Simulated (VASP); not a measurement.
# Se (P3_221) in VASP: notebook

Runs on Se. Level: LDA. Tasks: electric field gradients.

Program: VASP 6.6.1. These are calculated values, not measurements. Logs are shortened: lines on timing, memory, paths and dates and some standing lists are left out, and cuts for length are marked.

## Step 1: The cell of the first run

The structure is trigonal, space group P3_221 (No. 154). Conventional cell: a = 4.296 Å, b = 4.296 Å, c = 4.883 Å, α = 90.00°, β = 90.00°, γ = 120.00°. Within 3.0 Å of Se (site symmetry 2) lie 2 Se at 2.29 Å.

## Step 2: Electric field gradients, LDA (26.02 Å³/atom)

INCAR

```
PREC = Accurate
ENCUT = 520
EDIFF = 1E-8
ISMEAR = -1
SIGMA = 0.03
LREAL = False
LASPH = True
NELM = 100
ALGO = Normal
ISIF = 2
LWAVE = False
LCHARG = False
LEFG = True
NBANDS = 16
```

KPOINTS

```
Automatic mesh
0
Gamma
  8 8 6
```

POSCAR

```
Se
1.0
    4.2963088179      0.0000000000      0.0000000000
   -2.1481544089      3.7207125788      0.0000000000
    0.0000000000      0.0000000000      4.8825573405
Se
3
Direct
    0.2170000000      0.0000000000      0.1666666667
    0.0000000000      0.2170000000      0.8333333333
    0.7830000000      0.7830000000      0.5000000000
```

Potentials or basis: VASP PAW LDA potentials, release 64 (Se).

Run with:

```sh
$ cat potpaw_LDA.64/Se/POTCAR > POTCAR
$ mpirun -np 1 vasp_std > vasp.out
```

OUTCAR:

```text
PREC = Accurate
   ENCUT = 520
   EDIFF = 1E-8
   ISMEAR = -1
   LREAL = False
   LASPH = True
   NELM = 100
   ISIF = 2

 ion  position               nearest neighbor table
   1  0.217  0.000  0.167-   3 2.29   2 2.29
   2  0.000  0.217  0.833-   3 2.29   1 2.29
   3  0.783  0.783  0.500-   2 2.29   1 2.29

  LATTYP: Found a hexagonal cell.
 ALAT       =     4.2963088179
 C/A-ratio  =     1.1364539998

  Lattice vectors:

 A1 = (   4.2963088179,   0.0000000000,   0.0000000000)
 A2 = (  -2.1481544089,   3.7207125788,   0.0000000000)
 A3 = (   0.0000000000,   0.0000000000,   4.8825573405)

Analysis of symmetry for initial positions (statically):
=====================================================================
 Subroutine PRICEL returns:
 Original cell was already a primitive cell.

 Routine SETGRP: Setting up the symmetry group for a
 hexagonal supercell.

 Subroutine GETGRP returns: Found  6 space group operations
 (whereof  2 operations were pure point group operations)
 out of a pool of 24 trial point group operations.

The static configuration has the point symmetry C_2 .
 The point group associated with its full space group is D_3 .

Analysis of symmetry for dynamics (positions and initial velocities):
=====================================================================
 Subroutine PRICEL returns:
 Original cell was already a primitive cell.

 Routine SETGRP: Setting up the symmetry group for a
 hexagonal supercell.

 Subroutine GETGRP returns: Found  6 space group operations
 (whereof  2 operations were pure point group operations)
 out of a pool of 24 trial point group operations.

The dynamic configuration has the point symmetry C_2 .
 The point group associated with its full space group is D_3 .

 Subroutine INISYM returns: Found  6 space group operations
 (whereof  2 operations are pure point group operations),
 and found     1 'primitive' translations

----------------------------------------------------------------------------------------

                                     Primitive cell

  volume of cell :      78.0493

  direct lattice vectors                    reciprocal lattice vectors
     4.296308818  0.000000000  0.000000000     0.232757942  0.134382861  0.000000000
    -2.148154409  3.720712579  0.000000000     0.000000000  0.268765721  0.000000000
     0.000000000  0.000000000  4.882557341     0.000000000  0.000000000  0.204810703

  length of vectors
     4.296308818  4.296308818  4.882557341     0.268765721  0.268765721  0.204810703

  position of ions in fractional coordinates (direct lattice)
     0.217000000  0.000000000  0.166666667
     0.000000000  0.217000000  0.833333333
     0.783000000  0.783000000  0.500000000

  ion indices of the primitive-cell ions
   primitive index   ion index
                 1           1
                 2           2
                 3           3

----------------------------------------------------------------------------------------

 KPOINTS: Automatic mesh

Automatic generation of k-mesh.
 Grid dimensions read from file:
 generate k-points for:    8    8    6

 Generating k-lattice:

  Cartesian coordinates                     Fractional coordinates (reciprocal lattice)
     0.029094743  0.016797858  0.000000000     0.125000000  0.000000000  0.000000000
     0.000000000  0.033595715  0.000000000     0.000000000  0.125000000  0.000000000
     0.000000000  0.000000000  0.034135117     0.000000000  0.000000000  0.166666667

  Length of vectors
     0.033595715  0.033595715  0.034135117

  Shift w.r.t. Gamma in fractional coordinates (k-lattice)
     0.000000000  0.000000000  0.000000000

 Subroutine IBZKPT returns following result:
 ===========================================

 Found     50 irreducible k-points:

 Following reciprocal coordinates:
            Coordinates               Weight
  0.000000  0.000000  0.000000      1.000000
  0.125000  0.000000  0.000000      6.000000
  0.250000  0.000000  0.000000      6.000000
  0.375000 -0.000000  0.000000      6.000000
  0.500000  0.000000  0.000000      3.000000
  0.125000  0.125000  0.000000      6.000000
[... 16 lines left out ...]
 -0.125000  0.500000  0.166667     12.000000
  0.250000  0.250000  0.166667     12.000000
 [... further k-points ...]
   k-points           NKPTS =     50   k-points in BZ     NKDIM =     50   number of bands    NBANDS=     16
   number of dos      NEDOS =    301   number of ions     NIONS =      3
   total plane-waves  NPLWV =  36864
   dimension x,y,z NGX =    32 NGY =   32 NGZ =   36
   dimension x,y,z NGXF=    64 NGYF=   64 NGZF=   72
   ions per type =               3
   NGX,Y,Z   is equivalent  to a cutoff of  12.38, 12.38, 12.26 a.u.
   NGXF,Y,Z  is equivalent  to a cutoff of  24.76, 24.76, 24.52 a.u.
 SYSTEM =  unknown system
   PREC   = accura    normal or accurate (medium, high low for compatibility)
   ISTART =      0    job   : 0-new  1-cont  2-samecut
   ICHARG =      2    charge: 1-file 2-atom 10-const
   ISPIN  =      1    spin polarized calculation?
   LNONCOLLINEAR =      F non collinear calculations
   LSORBIT =      F    spin-orbit coupling
   LASPH  =      T    aspherical Exc in radial PAW
   ENCUT  =  520.0 eV  38.22 Ry    6.18 a.u.   7.99  7.99  9.08*2*pi/ulx,y,z
   NELM   =    100;   NELMIN=  2; NELMDL= -5     # of ELM steps
   EDIFF  = 0.1E-07   stopping-criterion for ELM
   LREAL  =      F    real-space projection
   EDIFFG = 0.1E-06   stopping-criterion for IOM
   NSW    =      0    number of steps for IOM
   IBRION =     -1    ionic relax: 0-MD 1-quasi-New 2-CG
   NFREE  =      0    steps in history (QN), initial steepest desc. (CG)
   ISIF   =      2    stress and relaxation
   ISYM   =      2    0-nonsym 1-usesym 2-fastsym
   POTIM  = 0.5000    time-step for ionic-motion
   TEBEG  =    0.0;   TEEND  =   0.0 temperature during run
   PSTRESS=    0.0 pullay stress
   NELECT =      18.0000    total number of electrons
   NUPDOWN=      -1.0000    fix difference up-down
   EMIN   =  10.00;   EMAX   =-10.00  energy-range for DOS
   EFERMI =   0.00;   METHOD = LEGACY
   ISMEAR =    -1;   SIGMA  =   0.03  broadening in eV -4-tet -1-fermi 0-gaus
   EFERMI_NEDOS =   21; number of points for ismear=-14 and -15
   IALGO  =     38    algorithm
   IMIX   =      4    mixing-type and parameters
     AMIX     =   0.40;   BMIX     =  1.00
     AMIX_MAG =   1.60;   BMIX_MAG =  1.00
  volume/ion in A,a.u.               =      26.02       175.57
  Fermi-wavevector in a.u.,A,eV,Ry     =   1.003944  1.897178 13.713351  1.007903
  Thomas-Fermi vector in A             =   2.136528
   LORBIT       =      0    0 simple, 1 ext, 2 COOP (PROOUT), +10 PAW based schemes
   GGA     = CA    functional components
   LHFCALC =     F    Hartree Fock is set to
   AEXX    =    0.0000 exact exchange contribution
   IVDW    =     0    specifies the selected vdW correction
   LEPSILON=     F    determine dielectric tensor
   LRPA    =     F    only Hartree local field effects (RPA)
 non-spin polarized calculation
  energy-cutoff  :      520.00
  volume of cell :       78.05
 maximum number of plane-waves:      2116
   NGX = 15   NGY = 15   NGZ = 19

 number of electron      18.0000000 magnetization

 Free energy of the ion-electron system (eV)
  ---------------------------------------------------
  ext. energy  EPLUGINS =         0.00000000
  ---------------------------------------------------
  free energy    TOTEN  =       -12.19648282 eV

  energy without entropy =      -12.19648281  energy(sigma->0) =      -12.19648281

 E-fermi :   3.7180     XC(G=0):  -9.3480

 val. band max:        3.1965627042   @ k =   0.5000   0.0000   0.5000
 cond. band min:       4.2512528074   @ k =   0.3750   0.2500   0.5000
 fundamental gap:      1.0546901032
 Fermi energy:         3.7179794812

 k-point     1 :       0.0000    0.0000    0.0000
  band No.  band energies     occupation
      1     -13.3516      2.00000
      2      -8.8106      2.00000
      3      -8.8106      2.00000
      4      -0.9396      2.00000
      5      -0.9396      2.00000
      6      -0.8457      2.00000
[... 8 lines left out ...]
     15       9.2884      0.00000
     16      11.4368      0.00000

 k-point     2 :       0.1250    0.0000    0.0000
  band No.  band energies     occupation
      1     -13.2916      2.00000
      2      -8.8619      2.00000
      3      -8.7993      2.00000
      4      -1.5382      2.00000
      5      -1.1574      2.00000
      6      -0.5990      2.00000
[... 8 lines left out ...]
     15       9.9366      0.00000
     16      11.3511      0.00000

 k-point     3 :       0.2500    0.0000    0.0000
  band No.  band energies     occupation
      1     -13.1360      2.00000
      2      -9.0089      2.00000
      3      -8.7715      2.00000
      4      -2.1287      2.00000
      5      -1.5139      2.00000
      6      -0.6099      2.00000
[... 8 lines left out ...]
     15      10.9192      0.00000
     16      11.7989      0.00000

 k-point     4 :       0.3750   -0.0000    0.0000
  band No.  band energies     occupation
      1     -12.9615      2.00000
      2      -9.1921      2.00000
      3      -8.7430      2.00000
      4      -2.4384      2.00000
      5      -1.7828      2.00000
      6      -0.6014      2.00000
[... 8 lines left out ...]
     15      11.8772      0.00000
     16      12.8348      0.00000
[... 324 lines left out ...]
 k-point    22 :       0.3750    0.1250    0.1667
  band No.  band energies     occupation
      1     -12.7505      2.00000
      2      -9.9899      2.00000
      3      -8.1189      2.00000
      4      -2.4865      2.00000
      5      -2.2582      2.00000
      6      -0.5765      2.00000
[... 8 lines left out ...]
     15      12.0685      0.00000
     16      12.8907      0.00000

 k-point    23 :      -0.1250    0.5000    0.1667
  band No.  band energies     occupation
      1     -12.7515      2.00000
      2      -9.9778      2.00000
      3      -8.1434      2.00000
      4      -2.4493      2.00000
      5      -2.2063      2.00000
      6      -0.4701      2.00000
[... 8 lines left out ...]
     15      11.7020      0.00000
     16      12.5792      0.00000

 k-point    24 :       0.2500    0.2500    0.1667
  band No.  band energies     occupation
      1     -12.7527      2.00000
      2      -9.9750      2.00000
      3      -8.1388      2.00000
      4      -2.5177      2.00000
      5      -2.1909      2.00000
      6      -0.4029      2.00000
[... 8 lines left out ...]
     15      11.7485      0.00000
     16      12.6953      0.00000

 [... further k-points ...]

------------------------ aborting loop because EDIFF is reached ----------------------------------------

  FORCE on cell =-STRESS in cart. coord.  units (eV):
  Direction    XX          YY          ZZ          XY          YZ          ZX
  --------------------------------------------------------------------------------------
  -------------------------------------------------------------------------------------
  Total        1.5029217      1.5029217      3.5474810      0.0000000     -0.0000000     -0.0000000
  in kB       30.8516205     30.8516205     72.8218483      0.0000000     -0.0000000     -0.0000000
  external PRESSURE =      44.8416964 kB  Pullay stress =       0.0000000 kB

 VOLUME and BASIS-vectors are now :
 -----------------------------------------------------------------------------
  energy-cutoff  :      520.00
  volume of cell :       78.05
      direct lattice vectors                 reciprocal lattice vectors
     4.296308818  0.000000000  0.000000000     0.232757942  0.134382861  0.000000000
    -2.148154409  3.720712579  0.000000000     0.000000000  0.268765721  0.000000000
     0.000000000  0.000000000  4.882557341     0.000000000  0.000000000  0.204810703

 POSITION                                       TOTAL-FORCE (eV/Angst)
 -----------------------------------------------------------------------------------
      0.93230      0.00000      0.81376         1.503743     -0.000000     -0.000000
     -0.46615      0.80739      4.06880        -0.751872      1.302280      0.000000
      1.68200      2.91332      2.44128        -0.751872     -1.302280      0.000000
 -----------------------------------------------------------------------------------
    total drift:                                0.000000      0.000000     -0.000000

  FREE ENERGIE OF THE ION-ELECTRON SYSTEM (eV)
  ---------------------------------------------------
  free  energy   TOTEN  =       -12.1964828153 eV

  energy  without entropy=      -12.1964828146  energy(sigma->0) =      -12.19648281

 Electric field gradients (V/A^2)
---------------------------------------------------------------------
 ion       V_xx      V_yy      V_zz      V_xy      V_xz      V_yz
---------------------------------------------------------------------
   1     141.265  -331.684   190.419    -0.000     0.000  -307.023
   2    -213.446    23.028   190.419  -204.793   265.889   153.511
   3    -213.446    23.028   190.419   204.793  -265.889   153.511
---------------------------------------------------------------------

 Electric field gradients after diagonalization (V/A^2)
 (convention: |V_zz| > |V_xx| > |V_yy|)
----------------------------------------------------------------------
 ion       V_xx      V_yy      V_zz     asymmetry (V_yy - V_xx)/ V_zz
----------------------------------------------------------------------
   1     332.369   141.265  -473.634       0.403
   2     332.369   141.265  -473.634       0.403
   3     332.369   141.265  -473.634       0.403
----------------------------------------------------------------------

           NMR quadrupolar parameters

 Cq : quadrupolar parameter    Cq=e*Q*V_zz/h
 eta: asymmetry parameters     (V_yy - V_xx)/ V_zz
 Q  : nuclear electric quadrupole moment in mb (millibarn)
----------------------------------------------------------------------
 ion       Cq(MHz)       eta       Q (mb)
----------------------------------------------------------------------
   1      -1.145       0.403       1.000
   2      -1.145       0.403       1.000
   3      -1.145       0.403       1.000
----------------------------------------------------------------------
```

It took 24 s on 1 thread of Intel Xeon 8481C, shared host; peak memory 0.18 GiB.

Results:

| Property | Result |
| --- | --- |
| Free energy | -12.1965 eV |
| Pressure | 4.5 GPa |
| Largest force | 1.504 eV/Å |
| Band gap on the k mesh | 1.05 eV (least direct gap 1.12 eV) |
| Largest electric field gradient by atom | Se -473.6 V/Å² |

Forces on the atoms (eV/Å):
```
Se   1.504  0.000  0.000
Se  -0.752  1.302  0.000
Se  -0.752 -1.302  0.000
```

Electric field gradients, principal values (V/Å²):
```tsv
atom	least	middle	greatest (by size)
1 Se	141.265	332.369	-473.634
2 Se	141.265	332.369	-473.634
3 Se	141.265	332.369	-473.634
```

Caveat: the cell stands under pressure; without QUAD_EFG the Cq values of the log hold for a quadrupole moment of 1 mb, not for the nuclei; forces of over 1 eV/Å act on the atoms, so gaps and moduli don't describe the material at rest. A k mesh can miss the band edges.

(Part 1 of 2 ends here.)
